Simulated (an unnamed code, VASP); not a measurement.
Two plane-wave programs on Li2Se

File POSCAR:

```
Li2Se
1.0
    0.0000000000      2.9823483861      2.9823483861
    2.9823483861      0.0000000000      2.9823483861
    2.9823483861      2.9823483861      0.0000000000
Se Li
1 2
Direct
    0.0000000000      0.0000000000      0.0000000000
    0.7500000000      0.7500000000      0.7500000000
    0.2500000000      0.2500000000      0.2500000000
```

File INCAR.step1:

```
ALGO     = Normal         # electronic algorithm
EDIFF    = 1E-5           # SCF threshold, eV
ENCUT    = 830            # plane-wave cutoff, eV
GGA      = PE             # functional
GGA_COMPAT= F            
ISMEAR   = -1             # smearing method
LASPH    = T              # aspherical terms in the spheres
LCHARG   = F              # write CHGCAR
LREAL    = F              # projectors in reciprocal space
LWAVE    = T              # write WAVECAR
NBANDS   = 13             # bands
NELM     = 120            # most SCF steps
PREC     = Accurate       # precision mode
SIGMA    = 0.05           # smearing width, eV
```

Contents of INCAR.step2:

```
ALGO     = Normal         # electronic algorithm
EDIFF    = 1E-6           # SCF threshold, eV
ENCUT    = 830            # plane-wave cutoff, eV
GGA_COMPAT= F            
ISIF     = 2              # what is computed and relaxed
ISMEAR   = -1             # smearing method
ISTART   = 1            
LASPH    = T              # aspherical terms in the spheres
LCHARG   = F              # write CHGCAR
LMIXTAU  = T            
LREAL    = F              # projectors in reciprocal space
LWAVE    = F              # write WAVECAR
METAGGA  = R2SCAN         # meta-GGA
NBANDS   = 13             # bands
NELM     = 120            # most SCF steps
PREC     = Accurate       # precision mode
SIGMA    = 0.05           # smearing width, eV
```

File KPOINTS:

```
k-points
0
Gamma
  8 8 8
```

The input input.yaml:

```yaml
crystal:
  lattice:
    - [0.0, 2.9823483861, 2.9823483861]
    - [2.9823483861, 0.0, 2.9823483861]
    - [2.9823483861, 2.9823483861, 0.0]
  atoms:
    - { symbol: Se, position: [0.0, 0.0, 0.0] }
    - { symbol: Li, position: [0.75, 0.75, 0.75] }
    - { symbol: Li, position: [0.25, 0.25, 0.25] }
hamiltonian:
  xc: r2scan
  pseudopotentials: { kind: paw }
kpoints:
  mp_grid: { grid: [8, 8, 8] }
scf:
  occupations: { method: fermi_dirac, width: 0.05 }
output:
  forces: true
  stress: true
  eigenvalues: true
  write_density: true
  write_potential: true
  elf: true
  volumetric_format: npy
```

Alike in both runs: task single point; functional r2SCAN; k mesh 8 × 8 × 8; occupations fermi-dirac, width 0.05 eV; no spin polarisation.

|  | VASP | unnamed code |
| --- | --- | --- |
| version | VASP 6.6.1 | unnamed code |
| potentials or method | VASP PAW PBE potentials, release 64 (Se, Li_sv) | unnamed-code PAW |
| plane-wave cutoff (eV) | 830 | 500 |
| valence electrons in the cell | 12 | 22 |

|  | VASP | unnamed code | unnamed code less VASP |
| --- | --- | --- | --- |
| gap on the k mesh at the Fermi level (eV) | 3.45 | 3.47 | +0.021 |
| least direct gap on the mesh (eV) | 4.23 | 4.15 | -0.079 |
| pressure (GPa) | 0.3 | 0.4 | +0.11 |

VASP's potentials were made for PBE, not for r2SCAN. With one functional, cell and mesh, what is left measures potentials, basis and numerics. VASP's potentials hold 12 valence electrons a cell and the unnamed code's 22, so a difference there can come from the potentials and not from the codes.

Cost of the runs:

- unnamed code: 2.6 s of wall time on 2 threads of an Arm Neoverse V1, started by `dft run input.yaml --threads 2 --pin off --max-ram 5632MiB --backend cpu --events-out ev --progress --plain --runs-dir out`.

Each run was timed once on a shared host, so it is rough. A time includes anything else that the run computed. The unnamed code was a development build.
